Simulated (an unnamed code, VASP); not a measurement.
**In2BiSb in VASP and in the unnamed code**

```
Sb In Bi
1.0
     4.90519    0.00000    0.00000
     0.00000    4.71290    0.00000
     0.00000    0.00000    6.64201
Sb In Bi
1 2 1
Direct
  0.00000 0.00000 0.00314
  0.00000 0.50000 0.75335
  0.50000 0.00000 0.24022
  0.50000 0.50000 0.50329
```

Change from the starting cell: uniaxial_x strain +4.1%.

Alike in both runs: task single point; functional r2SCAN; k mesh 6 × 6 × 4; occupations fermi-dirac, width 0.02 eV; no spin polarisation.

```csv
,VASP,unnamed code
version,VASP 6.6.1,unnamed code
potentials or method,"VASP PAW PBE potentials, release 64 (Sb, In_d, Bi_d)","plane waves, PAW"
plane-wave cutoff (eV),520,500
valence electrons in the cell,46,56
```

The unnamed code gave:

| Quantity | Value |
| --- | --- |
| pressure (GPa) | -1.4 |

Question: Estimate VASP's values.

Answer: Pressure (GPa): -1.5.

VASP's potentials were made for PBE, not for r2SCAN. The functional is the same, so the differences come from potentials, cutoffs and numerics. VASP's potentials hold 46 valence electrons a cell and the unnamed code's 56, so a difference there can come from the potentials and not from the codes.

Spin-orbit coupling is off throughout.
